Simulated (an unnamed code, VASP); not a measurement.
# One calculation of AlNi, two programs

```
CELL_PARAMETERS angstrom
2.86217 0.00000 0.00000
0.00000 2.86217 0.00000
0.00000 0.00000 25.01758
ATOMIC_POSITIONS crystal
Ni 0.50000 0.50000 0.29979
Ni 0.50000 0.50000 0.41420
Ni 0.50000 0.50000 0.52860
Ni 0.50000 0.50000 0.64301
Al 0.00000 0.00000 0.35699
Al 0.00000 0.00000 0.47140
Al 0.00000 0.00000 0.58580
Al 0.00000 0.00000 0.70021
```

Alike in both runs: task single point; functional PBEsol; k mesh 6 × 6 × 1; occupations gaussian, width 0.1 eV; no spin polarisation.

|  | VASP | unnamed code |
| --- | --- | --- |
| version | VASP 6.6.1 | unnamed code |
| potentials or method | VASP PAW PBE potentials, release 64 (Ni, Al) | scalar-relativistic, plane waves, PAW |
| plane-wave cutoff (eV) | 520 | 420 |
| valence electrons in the cell | 52 | 84 |

|  | VASP | unnamed code | unnamed code less VASP |
| --- | --- | --- | --- |
| gap on the k mesh at the Fermi level (eV) | none | none | - |
| rms of the force components (eV/Å) | 0.276 | 0.282 | +0.0055 |

VASP's potentials were made for PBE, not for PBEsol. A gap of «none» marks a metal or a gap that the smearing closes. VASP's potentials hold 52 valence electrons a cell and the unnamed code's 84, so a difference there can come from the potentials and not from the codes.

The k mesh is coarse, so the values compare programs but aren't converged.

How long it took:

- unnamed code: 11 s of wall time on 1 thread of an Arm Neoverse V2, started by `dft run input.yaml --threads 1 --pin off --max-ram 2560MiB --backend cpu --events-out ev --progress --plain --runs-dir out`.

Each time is that of a single run on a host shared with other jobs, which can slow it. A run may also have computed things that aren't shown. The unnamed code was a development build.
